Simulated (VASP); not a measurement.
# Zn7S8 (a cell with a defect) in VASP: single point with LDA

Aim: the single point of Zn7S8 (a cell with a defect) with LDA.

Everything below comes from runs of VASP 6.6.1. Logs are shortened: lines on timing, memory, paths and dates and some standing lists are left out, and cuts for length are marked.

### Step 1. The cell of the first run

The cell holds a defect, 15 atoms: a = 7.491 Å, b = 7.491 Å, c = 7.491 Å, α = 60.00°, β = 60.00°, γ = 60.00°.

### Step 2. Single point, LDA (atoms taken out, then relaxed in part)

Input file INCAR:

```
  PREC = Accurate
  ENCUT = 400
  EDIFF = 1E-6
  ISMEAR = 0
  SIGMA = 0.02
  LREAL = F
  LASPH = T
  NELM = 120
  ALGO = Normal
  ISIF = 2
  LWAVE = F
  LCHARG = T
  LELF = T
  LVHAR = T
  NELECT = 134.0
  NBANDS = 79
  GGA_COMPAT = F
```

Input file KPOINTS:

```
regular mesh
0
Gamma
  2 2 2
```

Input file POSCAR:

```
Zn7S8
1.0
    0.0000000000      5.2968478578     -5.2968478578
    5.2968478578      5.2968478578      0.0000000000
    5.2968478578      0.0000000000     -5.2968478578
Zn S
7 8
Direct
    0.0116432359     -0.5116432359      0.5116432359
    0.4883567641      0.0116432359      0.5116432359
    0.4883567641      0.4883567641      0.5116432359
    0.0116432359      0.0116432359      0.9883567641
    0.0116432359      0.4883567641      0.9883567641
    0.4883567641      0.0116432359      0.9883567641
    0.5000000000      0.5000000000      1.0000000000
    0.1193936139      0.1193936139      0.1418191583
    0.1224633596      0.6258455468      0.1258455468
    0.6258455468      0.1224633596      0.1258455468
    0.6258455468      0.6258455468      0.1258455468
    0.1193936139      0.1193936139      0.6193936139
    0.1193936139      0.6418191583      0.6193936139
    0.6418191583      0.1193936139      0.6193936139
    0.6258455468      0.6258455468      0.6224633596
```

Potentials or basis: VASP PAW LDA potentials, release 64 (Zn, S).

Launch:

```bash
cat potpaw_LDA.64/Zn/POTCAR potpaw_LDA.64/S/POTCAR > POTCAR
mpirun -np 1 vasp_std > vasp.out
```

OUTCAR:

```text
PREC = Accurate
   ENCUT = 400
   EDIFF = 1E-6
   ISMEAR = 0
   LREAL = F
   LASPH = T
   NELM = 120
   ISIF = 2
   NELECT = 134.0

 ion  position               nearest neighbor table
   1  0.012  0.488  0.512-  12 2.27  13 2.27   9 2.36  15 2.36
   2  0.488  0.012  0.512-  12 2.27  14 2.27  10 2.36  15 2.36
   3  0.488  0.488  0.512-  13 2.27  14 2.27  11 2.36  15 2.36
   4  0.012  0.012  0.988-  12 2.27   8 2.27  10 2.36   9 2.36
   5  0.012  0.488  0.988-   8 2.27  13 2.27  11 2.36   9 2.36
   6  0.488  0.012  0.988-   8 2.27  14 2.27  11 2.36  10 2.36
   7  0.500  0.500  0.000-   9 2.31  10 2.31  15 2.31  11 2.31
   8  0.119  0.119  0.142-   5 2.27   6 2.27   4 2.27
   9  0.122  0.626  0.126-   7 2.31   4 2.36   5 2.36   1 2.36
  10  0.626  0.122  0.126-   7 2.31   4 2.36   6 2.36   2 2.36
  11  0.626  0.626  0.126-   7 2.31   5 2.36   6 2.36   3 2.36
  12  0.119  0.119  0.619-   1 2.27   2 2.27   4 2.27
  13  0.119  0.642  0.619-   3 2.27   5 2.27   1 2.27
  14  0.642  0.119  0.619-   3 2.27   6 2.27   2 2.27
  15  0.626  0.626  0.622-   7 2.31   2 2.36   3 2.36   1 2.36

  LATTYP: Found a face centered cubic cell.
 ALAT       =    10.5936957156

  Lattice vectors:

 A1 = (   0.0000000000,   5.2968478578,  -5.2968478578)
 A2 = (   5.2968478578,   5.2968478578,   0.0000000000)
 A3 = (   5.2968478578,   0.0000000000,  -5.2968478578)

Analysis of symmetry for initial positions (statically):
=====================================================================
 Subroutine PRICEL returns:
 Original cell was already a primitive cell.

 Routine SETGRP: Setting up the symmetry group for a
 face centered cubic supercell.

 Subroutine GETGRP returns: Found 24 space group operations
 (whereof  4 operations were pure point group operations)
 out of a pool of 48 trial point group operations.

The static configuration has the point symmetry C_2v.
 The point group associated with its full space group is T_d .

Analysis of symmetry for dynamics (positions and initial velocities):
=====================================================================
 Subroutine PRICEL returns:
 Original cell was already a primitive cell.

 Routine SETGRP: Setting up the symmetry group for a
 face centered cubic supercell.

 Subroutine GETGRP returns: Found 24 space group operations
 (whereof  4 operations were pure point group operations)
 out of a pool of 48 trial point group operations.

[... 121 lines left out ...]
   EFERMI_NEDOS =   21; number of points for ismear=-14 and -15
   IALGO  =     38    algorithm
   IMIX   =      4    mixing-type and parameters
     AMIX     =   0.40;   BMIX     =  1.00
     AMIX_MAG =   1.60;   BMIX_MAG =  1.00
  volume/ion in A,a.u.               =      19.81       133.72
  Fermi-wavevector in a.u.,A,eV,Ry     =   1.255304  2.372181 21.439901  1.575788
  Thomas-Fermi vector in A             =   2.389067
   LORBIT       =      0    0 simple, 1 ext, 2 COOP (PROOUT), +10 PAW based schemes
   GGA     = CA    functional components
   LHFCALC =     F    Hartree Fock is set to
   AEXX    =    0.0000 exact exchange contribution
   IVDW    =     0    specifies the selected vdW correction
   LEPSILON=     F    determine dielectric tensor
   LRPA    =     F    only Hartree local field effects (RPA)
 non-spin polarized calculation
 Gauss-broadening in eV      SIGMA  =   0.02
  energy-cutoff  :      400.00
  volume of cell :      297.22
 maximum number of plane-waves:      5434
 NGX is ok and might be reduce to    50

 number of electron     133.9999943 magnetization

 Free energy of the ion-electron system (eV)
  ---------------------------------------------------
  ext. energy  EPLUGINS =         0.00000000
  ---------------------------------------------------
  free energy    TOTEN  =       -55.18698173 eV

  energy without entropy =      -55.18698173  energy(sigma->0) =      -55.18698173

 E-fermi :   2.5358     XC(G=0): -10.1234

 val. band max:        2.4429269315   @ k =   0.0000   0.0000   0.0000
 cond. band min:       4.3662811435   @ k =   0.0000   0.0000   0.0000
 fundamental gap:      1.9233542120
 Fermi energy:         2.5357544048

 k-point     1 :       0.0000    0.0000    0.0000
  band No.  band energies     occupation
      1     -11.2058      2.00000
      2     -10.2170      2.00000
      3     -10.2170      2.00000
      4     -10.2170      2.00000
      5      -9.8891      2.00000
      6      -9.5034      2.00000
[... 235 lines left out ...]
     78       8.2996      0.00000
     79       8.4554      0.00000

------------------------ aborting loop because EDIFF is reached ----------------------------------------

  FORCE on cell =-STRESS in cart. coord.  units (eV):
  Direction    XX          YY          ZZ          XY          YZ          ZX
  --------------------------------------------------------------------------------------
  -------------------------------------------------------------------------------------
  Total       13.2062986     13.2062986     13.2062986      0.0000000      0.0000000      0.0000000
  in kB       71.1883951     71.1883951     71.1883951      0.0000000      0.0000000      0.0000000
  external PRESSURE =      71.1883951 kB  Pullay stress =       0.0000000 kB

 VOLUME and BASIS-vectors are now :
 -----------------------------------------------------------------------------
  energy-cutoff  :      400.00
  volume of cell :      297.22
      direct lattice vectors                 reciprocal lattice vectors
     0.000000000  5.296847858 -5.296847858    -0.094395764  0.094395764 -0.094395764
     5.296847858  5.296847858  0.000000000     0.094395764  0.094395764  0.094395764
     5.296847858  0.000000000 -5.296847858     0.094395764 -0.094395764 -0.094395764

 POSITION                                       TOTAL-FORCE (eV/Angst)
 -----------------------------------------------------------------------------------
      5.29685      2.64842     -2.77177         0.000000      0.000000     -0.006627
      2.77177      2.64842     -5.29685         0.006627      0.000000     -0.000000
      5.29685      5.17350     -5.29685         0.000000     -0.006627     -0.000000
      5.29685      0.12334     -5.29685         0.000000      0.006627     -0.000000
      7.82193      2.64842     -5.29685        -0.006627      0.000000     -0.000000
      5.29685      2.64842     -7.82193         0.000000      0.000000      0.006627
      2.64842      5.29685     -2.64842         0.000000      0.000000     -0.000000
      1.38360      1.26482     -1.38360         0.015461     -0.015461     -0.015461
      3.98159      3.96368     -1.31525         0.001710     -0.001710      0.001710
      1.31525      3.96368     -3.98159        -0.001710     -0.001710     -0.001710
      3.98159      6.63002     -3.98159         0.001710      0.001710     -0.001710
      3.91324      1.26482     -3.91324        -0.015461     -0.015461      0.015461
      6.68045      4.03203     -3.91324         0.015461      0.015461      0.015461
      3.91324      4.03203     -6.68045        -0.015461      0.015461     -0.015461
      6.61210      6.63002     -6.61210        -0.001710      0.001710      0.001710
 -----------------------------------------------------------------------------------
    total drift:                               -0.000000     -0.000004      0.000000

  FREE ENERGIE OF THE ION-ELECTRON SYSTEM (eV)
  ---------------------------------------------------
  free  energy   TOTEN  =       -55.1869817288 eV

  energy  without entropy=      -55.1869817288  energy(sigma->0) =      -55.18698173
```

It took 82 s on 1 thread of Intel Xeon (Emerald Rapids), shared host; peak memory 0.27 GiB.

Results:

```yaml
Free_energy: -55.1870 eV
Largest_force: 0.027 eV/Å
```

Forces in eV/Å, atoms in the order of the input:
```
Zn   0.000  0.000 -0.007
Zn   0.007  0.000  0.000
Zn   0.000 -0.007  0.000
Zn   0.000  0.007  0.000
Zn  -0.007  0.000  0.000
Zn   0.000  0.000  0.007
Zn   0.000  0.000  0.000
S    0.015 -0.015 -0.015
S    0.002 -0.002  0.002
S   -0.002 -0.002 -0.002
S    0.002  0.002 -0.002
S   -0.015 -0.015  0.015
S    0.015  0.015  0.015
S   -0.015  0.015 -0.015
S   -0.002  0.002  0.002
```

Caveat: the k points lie up to 0.51 Å⁻¹ apart; the cell carries a net charge on a neutralising background, which shifts energy and pressure; the cell differs from its parent crystal (atoms taken out, then relaxed in part); the cell is charged against a uniform background, so pressure and absolute levels hang on convention.
